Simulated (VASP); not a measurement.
Set up this calculation in VASP 6.6.1, as the native input.

```yaml
Task: single point
Functional: LDA
Potentials_or_basis: VASP PAW LDA potentials, release 64 (S)
Cutoff: 500 eV
k_mesh: 15 × 15 × 15
Occupations: fermi-dirac, width 0.05 eV
Spin: no spin polarisation
Dipole_correction: no
Further_INCAR_settings: ALGO = Normal; EDIFF = 1e-06; NBANDS = 9
```

The structure of S lies in POSCAR:

```
S
1.0
    2.4299928601      0.0000000000      0.0000000000
    0.0000000000      2.4299928601      0.0000000000
    0.0000000000      0.0000000000      2.4299928601
S
1
Direct
    0.0000000000      0.0000000000      0.0000000000
```

This isn't the form of S at room conditions, which is orthorhombic, of S8 rings.

The input as run:

INCAR

```
ALGO = Normal
EDIFF = 1E-6
ENCUT = 500
GGA = CA
GGA_COMPAT = F
ISIF = 2
ISMEAR = -1
LASPH = T
LCHARG = T
LELF = T
LREAL = F
LVHAR = T
LWAVE = F
NBANDS = 9
NELM = 120
PREC = Accurate
SIGMA = 0.05
```

KPOINTS

```
k-points
0
Gamma
  15 15 15
```

Potentials or basis: VASP PAW LDA potentials, release 64 (S).

Command:

```sh
$ cat potpaw_LDA.64/S/POTCAR > POTCAR
$ mpirun -np 1 vasp_std > vasp.out
```

Results of the run:

The pressure is 14.9 GPa and the band gap on the k mesh is zero (bands 3 and 4 overlap by 8.15 eV).

Caveat: the cell stands under pressure.

Wall time 5.9 s on 1 thread of Intel Xeon 8481C, with other jobs on the host, peak memory 0.12 GiB.
